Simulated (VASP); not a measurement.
# CoSi4 (P4/mmm) in VASP: further runs

Runs on CoSi4. Level: PBE. Tasks: relaxation of cell and atoms.

All numbers are computed with VASP 6.6.1; they aren't measurements. Logs are shortened: lines on timing, memory, paths and dates and some standing lists are left out, and cuts for length are marked.

### Step 1. The cell of the first run

Symmetry: P4/mmm, No. 123, tetragonal system. Conventional cell: a = 5.165 Å, b = 5.165 Å, c = 2.638 Å, α = 90.00°, β = 90.00°, γ = 90.00°. Co (site symmetry 4/mmm) has 8 Si at 2.36 Å and 2 Co at 2.64 Å within 3.1 Å. Within 3.1 Å of Si (site symmetry m2m) lie 2 Co at 2.36 Å and 6 Si at 2.39 to 2.77 Å.

The cell was generated, and may not be a known phase.

### Step 2. Relaxation of cell and atoms, PBE

Contents of INCAR:

```
SYSTEM = CoSi4
PREC = Accurate
ENCUT = 600
EDIFF = 1E-7
ISMEAR = 0
SIGMA = 0.1
LREAL = .FALSE.
LASPH = .TRUE.
NELM = 60
ALGO = Normal
ISIF = 3
LWAVE = .FALSE.
LCHARG = .FALSE.
GGA = PE
IBRION = 2
NSW = 100
EDIFFG = -0.01
```

Contents of KPOINTS:

```
regular mesh
0
G
  8 8 14
  0 0 0
```

Contents of POSCAR:

```
CoSi4
1.0
    5.1650045664      0.0000000000      0.0000000000
    0.0000000000      5.1650045664      0.0000000000
    0.0000000000      0.0000000000      2.6381594587
Co Si
1 4
Direct
    0.0000000000      0.0000000000      0.0000000000
    0.7315243195      0.7315243195      0.5000000000
    0.2684756805      0.2684756805      0.5000000000
    0.2684756805      0.7315243195      0.5000000000
    0.7315243195      0.2684756805      0.5000000000
```

Potentials or basis: VASP PAW PBE potentials, release 64 (Co, Si).

The run is started by

```bash
cat potpaw_PBE.64/Co/POTCAR potpaw_PBE.64/Si/POTCAR > POTCAR
mpirun -np 1 vasp_std > vasp.out
```

OUTCAR:

```text
SYSTEM = CoSi4
   PREC = Accurate
   ENCUT = 600
   EDIFF = 1E-7
   ISMEAR = 0
   LREAL = .FALSE.
   LASPH = .TRUE.
   NELM = 60
   ISIF = 3
   GGA = PE
   IBRION = 2
   NSW = 100
   EDIFFG = -0.01

 ion  position               nearest neighbor table
   1  0.000  0.000  0.000-   2 2.36   3 2.36   4 2.36   5 2.36   2 2.36   3 2.36   4 2.36   5 2.36

   2  0.732  0.732  0.500-   1 2.36   1 2.36   5 2.39   4 2.39   4 2.77   5 2.77
   3  0.268  0.268  0.500-   1 2.36   1 2.36   5 2.39   4 2.39   4 2.77   5 2.77
   4  0.268  0.732  0.500-   1 2.36   1 2.36   3 2.39   2 2.39   3 2.77   2 2.77
   5  0.732  0.268  0.500-   1 2.36   1 2.36   3 2.39   2 2.39   3 2.77   2 2.77

  LATTYP: Found a simple tetragonal cell.
 ALAT       =     5.1650045664
 C/A-ratio  =     0.5107758231

  Lattice vectors:

 A1 = (   5.1650045664,   0.0000000000,   0.0000000000)
 A2 = (   0.0000000000,   5.1650045664,   0.0000000000)
 A3 = (   0.0000000000,   0.0000000000,   2.6381594587)

Analysis of symmetry for initial positions (statically):
=====================================================================
 Subroutine PRICEL returns:
 Original cell was already a primitive cell.

 Routine SETGRP: Setting up the symmetry group for a
 simple tetragonal supercell.

 Subroutine GETGRP returns: Found 16 space group operations
 (whereof 16 operations were pure point group operations)
 out of a pool of 16 trial point group operations.

The static configuration has the point symmetry D_4h.

Analysis of symmetry for dynamics (positions and initial velocities):
=====================================================================
 Subroutine PRICEL returns:
 Original cell was already a primitive cell.

 Routine SETGRP: Setting up the symmetry group for a
 simple tetragonal supercell.

 Subroutine GETGRP returns: Found 16 space group operations
 (whereof 16 operations were pure point group operations)
 out of a pool of 16 trial point group operations.

The dynamic configuration has the point symmetry D_4h.

 Subroutine INISYM returns: Found 16 space group operations
 (whereof 16 operations are pure point group operations),
 and found     1 'primitive' translations

----------------------------------------------------------------------------------------

                                     Primitive cell

  volume of cell :      70.3789

  direct lattice vectors                    reciprocal lattice vectors
     5.165004566  0.000000000  0.000000000     0.193610671  0.000000000  0.000000000
     0.000000000  5.165004566  0.000000000     0.000000000  0.193610671  0.000000000
     0.000000000  0.000000000  2.638159459     0.000000000  0.000000000  0.379052144
[... 106 lines left out ...]
   EFERMI_NEDOS =   21; number of points for ismear=-14 and -15
   IALGO  =     38    algorithm
   IMIX   =      4    mixing-type and parameters
     AMIX     =   0.40;   BMIX     =  1.00
     AMIX_MAG =   1.60;   BMIX_MAG =  1.00
  volume/ion in A,a.u.               =      14.08        94.99
  Fermi-wavevector in a.u.,A,eV,Ry     =   1.159420  2.190986 18.289687  1.344254
  Thomas-Fermi vector in A             =   2.296012
   LORBIT       =      0    0 simple, 1 ext, 2 COOP (PROOUT), +10 PAW based schemes
   GGA     = PE    functional components
   LHFCALC =     F    Hartree Fock is set to
   AEXX    =    0.0000 exact exchange contribution
   IVDW    =     0    specifies the selected vdW correction
   LEPSILON=     F    determine dielectric tensor
   LRPA    =     F    only Hartree local field effects (RPA)
 conjugate gradient relaxation of ions
 non-spin polarized calculation
 Gauss-broadening in eV      SIGMA  =   0.10
  energy-cutoff  :      600.00
  volume of cell :       70.38
 maximum number of plane-waves:      2383
 NGX is ok and might be reduce to    42

--------------------------------------- Ionic step        1  -------------------------------------------

 number of electron      25.0000001 magnetization

 Free energy of the ion-electron system (eV)
  ---------------------------------------------------
  ext. energy  EPLUGINS =         0.00000000
  ---------------------------------------------------
  free energy    TOTEN  =       -29.68689268 eV

  energy without entropy =      -29.68020639  energy(sigma->0) =      -29.68354953

------------------------ aborting loop because EDIFF is reached ----------------------------------------

  FORCE on cell =-STRESS in cart. coord.  units (eV):
  Direction    XX          YY          ZZ          XY          YZ          ZX
  --------------------------------------------------------------------------------------
  -------------------------------------------------------------------------------------
  Total       -0.0049349     -0.0049349      0.1770443      0.0000000     -0.0000000     -0.0000000
  in kB       -0.1123426     -0.1123426      4.0304182      0.0000000     -0.0000000     -0.0000000
  external PRESSURE =       1.2685777 kB  Pullay stress =       0.0000000 kB
[... 104 lines left out ...]
--------------------------------------- Ionic step        4  -------------------------------------------

 number of electron      25.0000001 magnetization

 Free energy of the ion-electron system (eV)
  ---------------------------------------------------
  ext. energy  EPLUGINS =         0.00000000
  ---------------------------------------------------
  free energy    TOTEN  =       -29.68704262 eV

  energy without entropy =      -29.68027479  energy(sigma->0) =      -29.68365871

 E-fermi :   9.6181     XC(G=0): -11.2649

 val. band max:        9.6130320261   @ k =   0.5000   0.2500   0.4286
 cond. band min:       9.6275807047   @ k =   0.5000   0.5000   0.2857
 fundamental gap:      0.0145486786
 Fermi energy:         9.6180778218

 k-point     1 :       0.0000    0.0000    0.0000
  band No.  band energies     occupation
      1      -3.8979      2.00000
      2       0.5853      2.00000
      3       0.5853      2.00000
      4       1.9070      2.00000
      5       2.8068      2.00000
      6       3.9438      2.00000
[... 433 lines left out ...]
      3       1.0629      2.00000
      4       1.5290      2.00000
      5       4.2498      2.00000
      6       4.3023      2.00000
[... 8 lines left out ...]
     15      12.7131      0.00000
     16      14.4814      0.00000

 [... further k-points ...]

------------------------ aborting loop because EDIFF is reached ----------------------------------------

  FORCE on cell =-STRESS in cart. coord.  units (eV):
  Direction    XX          YY          ZZ          XY          YZ          ZX
  --------------------------------------------------------------------------------------
  -------------------------------------------------------------------------------------
  Total        0.0120130      0.0120130     -0.0069545      0.0000000      0.0000000      0.0000000
  in kB        0.2732414      0.2732414     -0.1581830      0.0000000      0.0000000      0.0000000
  external PRESSURE =       0.1294333 kB  Pullay stress =       0.0000000 kB
[... 20 lines left out ...]
  FREE ENERGIE OF THE ION-ELECTRON SYSTEM (eV)
  ---------------------------------------------------
  free  energy   TOTEN  =       -29.6870426247 eV

  energy  without entropy=      -29.6802747901  energy(sigma->0) =      -29.68365871

 reached required accuracy - stopping structural energy minimisation
```

Run time: 5.6 min. Hardware: 1 thread of Intel Xeon 8481C, shared host; peak memory 0.32 GiB.

What came out:

* Free energy: -29.6870 eV
* Relaxed volume: 14.09 Å³/atom
* Relaxed cell: a = 5.163 Å, b = 5.163 Å, c = 2.643 Å, α = 90.00°, β = 90.00°, γ = 90.00°
* Space group after relaxing (to 0.1 Å): P4/mmm (No. 123)
* Energy gained by relaxing: 0.0 meV/atom
* Ionic steps: 4
* Pressure after relaxing: 0.0 GPa
* Largest force after relaxing: 0.004 eV/Å
* Band gap on the k mesh: zero (an odd number of electrons rules out a gap without spin polarisation)

Forces on the atoms (eV/Å):
```
Co   0.000  0.000  0.000
Si   0.003  0.003  0.000
Si  -0.003 -0.003  0.000
Si  -0.003  0.003  0.000
Si   0.003 -0.003  0.000
```

The path:
```tsv
step	energy change (eV)	largest force (eV/Å)	pressure (GPa)	volume (Å³)
1	0.0000	0.0014	0.13	70.38
2	-0.0001	0.0126	-0.08	70.49
3	-0.0001	0.0105	-0.07	70.48
4	-0.0001	0.0037	0.01	70.44
```

Final structure:
```
Co Si
1.0
     5.16267    0.00000    0.00000
     0.00000    5.16267    0.00000
     0.00000    0.00000    2.64281
Co Si
1 4
Cartesian
  0.0000 0.0000 0.0000
  3.7769 3.7769 1.3214
  1.3858 1.3858 1.3214
  1.3858 3.7769 1.3214
  3.7769 1.3858 1.3214
```

Levels at points of the mesh, in eV from the Fermi level:
```
           k point  band 10  band 11  band 12  band 13  band 14  band 15
(0.00, 0.00, 0.00)    -1.71    -1.71    -1.49     0.04     1.62     5.58
(0.50, 0.00, 0.00)    -1.98    -1.72    -1.71     0.98     3.05     3.58
(0.50, 0.50, 0.00)    -1.34    -1.34    -1.29     0.98     0.98     1.97
(0.00, 0.00, 0.50)    -2.49    -2.49    -2.39    -1.15     1.38     1.60
(0.50, 0.00, 0.50)    -2.18    -2.16    -1.02    -0.38    -0.18     1.32
(0.50, 0.50, 0.50)    -2.69    -2.04    -1.73     0.07     1.44     3.13
```

Caveat: an odd number of electrons without spin polarisation forces a metal; a magnetic or distorted state may lie lower.

### Step 3. Relaxation of cell and atoms, PBE, collinear spin, ferromagnetic start

This run uses another cell than the first one, of 14.87 Å³/atom.

Contents of INCAR:

```
SYSTEM = CoSi4
ALGO     = Normal         ! electronic algorithm
EDIFF    = 1E-7           ! SCF threshold, eV
EDIFFG   = -0.04          ! ionic threshold
ENCUT    = 600            ! plane-wave cutoff, eV
GGA      = PE             ! functional
IBRION   = 2              ! ionic algorithm
ISIF     = 3              ! what is computed and relaxed
ISMEAR   = 0              ! smearing method
ISPIN    = 2              ! spin polarisation
LASPH    = .True.         ! aspherical terms in the spheres
LCHARG   = .False.        ! write CHGCAR
LMAXMIX  = 4              ! l up to which the mixer works
LORBIT   = 11             ! projections on sites
LREAL    = .False.        ! projectors in reciprocal space
LWAVE    = .False.        ! write WAVECAR
MAGMOM   = 3 0 0 0 0      ! initial moments
NELM     = 150            ! most SCF steps
NSW      = 90             ! ionic steps
PREC     = Accurate       ! precision mode
SIGMA    = 0.1            ! smearing width, eV
```

Contents of KPOINTS:

```
k-points
0
Gamma
  4 4 6
  0 0 0
```

Contents of POSCAR:

```
CoSi4
1.0
    4.4711927200      0.0000000000      0.0000000000
    0.0000000000      4.4711927200      0.0000000000
    0.0000000000      0.0000000000      3.7191177400
Co Si
1 4
Direct
    0.0000000000      0.0000000000      0.0000000000
    0.7362475600      0.7362475600      0.5000000000
    0.2637524400      0.2637524400      0.5000000000
    0.2637524400      0.7362475600      0.5000000000
    0.7362475600      0.2637524400      0.5000000000
```

Potentials or basis: VASP PAW PBE potentials, release 64 (Co, Si).

The run is started by

```bash
cat potpaw_PBE.64/Co/POTCAR potpaw_PBE.64/Si/POTCAR > POTCAR
mpirun -np 1 vasp_std > vasp.out
```

It took 14 min on 1 thread of Intel Xeon 8481C, shared host; peak memory 0.27 GiB.

The run converged. Its results:

```yaml
Free_energy: -29.7064 eV
Relaxed_volume: 14.07 Å³/atom
Relaxed_cell: a = 5.161 Å, b = 5.161 Å, c = 2.641 Å, α = 90.00°, β = 90.00°, γ = 90.00°
Space_group_after_relaxing_to_0.1_Å: P4/mmm (No. 123)
Energy_gained_by_relaxing: 832.6 meV/atom
Ionic_steps: 17
Pressure_after_relaxing: 0.2 GPa
Largest_force_after_relaxing: 0.027 eV/Å
Net_moment: 0.00 μB per cell
Valence_electrons_inside_the_program's_atomic_spheres: Co 8.71; Si 1.62
```

Forces on the atoms (eV/Å):
```
Co   0.000  0.000  0.000
Si  -0.019 -0.019  0.000
Si   0.019  0.019  0.000
Si   0.019 -0.019  0.000
Si  -0.019  0.019  0.000
```

Stress tensor (GPa, compression positive):
```
 0.44  0.00  0.00
 0.00  0.44  0.00
 0.00  0.00 -0.31
```

Step by step:
```csv
step,energy change (eV),largest force (eV/Å),pressure (GPa),volume (Å³)
1,0.0000,4.4975,23.15,74.35
2,-1.5723,0.9727,-9.73,97.68
3,-2.4054,0.5762,-5.16,85.86
4,-2.4579,0.5501,-5.05,85.63
5,-2.4583,0.5083,-4.60,85.26
6,-2.8770,0.8084,-2.42,80.71
7,-3.3993,2.6432,15.77,66.52
8,-3.4817,2.5532,15.71,66.12
9,-3.5946,2.2096,17.15,64.86
10,-3.7483,1.8766,13.80,65.76
11,-4.0489,1.0230,5.18,68.52
12,-4.0758,0.1494,-6.80,74.26
13,-4.1449,0.2823,-2.33,71.74
14,-4.1457,0.3382,-1.80,71.46
15,-4.1516,0.2831,-1.49,71.24
16,-4.1621,0.1047,-0.32,70.61
17,-4.1629,0.0273,0.19,70.35
```

Final structure:
```yaml
crystal:
  lattice:
    - [5.16103, 0.00000, 0.00000]
    - [0.00000, 5.16103, 0.00000]
    - [0.00000, 0.00000, 2.64129]
  atoms:
    - { symbol: Co, position: [0.00000, 0.00000, 0.00000] }
    - { symbol: Si, position: [0.73191, 0.73191, 0.50000] }
    - { symbol: Si, position: [0.26809, 0.26809, 0.50000] }
    - { symbol: Si, position: [0.26809, 0.73191, 0.50000] }
    - { symbol: Si, position: [0.73191, 0.26809, 0.50000] }
```

Levels at points of the mesh, in eV from the Fermi level:
Spin up:
```tsv
k point	band 10	band 11	band 12	band 13	band 14	band 15
(0.00, 0.00, 0.00)	-1.75	-1.75	-1.55	-0.02	1.55	5.53
(0.50, 0.00, 0.00)	-2.04	-1.77	-1.75	0.91	2.97	3.53
(0.50, 0.50, 0.00)	-1.41	-1.41	-1.35	0.90	0.90	1.93
(0.00, 0.00, 0.50)	-2.54	-2.54	-2.46	-1.19	1.33	2.10
(0.50, 0.00, 0.50)	-2.26	-2.23	-1.08	-0.41	-0.23	1.28
(0.50, 0.50, 0.50)	-2.75	-2.10	-1.79	0.04	1.38	3.04
```
Spin down:
```tsv
k point	band 9	band 10	band 11	band 12	band 13	band 14	band 15	band 16
(0.00, 0.00, 0.00)	-3.19	-1.75	-1.75	-1.55	-0.02	1.55	5.53	6.57
(0.50, 0.00, 0.00)	-2.18	-2.04	-1.77	-1.75	0.91	2.97	3.53	5.31
(0.50, 0.50, 0.00)	-1.76	-1.41	-1.41	-1.35	0.90	0.90	1.93	2.35
(0.00, 0.00, 0.50)	-3.34	-2.54	-2.54	-2.46	-1.19	1.33	2.10	2.19
(0.50, 0.00, 0.50)	-2.65	-2.26	-2.23	-1.08	-0.41	-0.23	1.28	1.68
(0.50, 0.50, 0.50)	-2.75	-2.75	-2.10	-1.79	0.04	1.38	3.04	3.94
```

Caveat: the moments typed at the start vanished in this run; a cell axis changed by over 15 % at a fixed basis, so the end point is rough.

The gap in the log of VASP goes by the Fermi energy; the results here count the filled bands.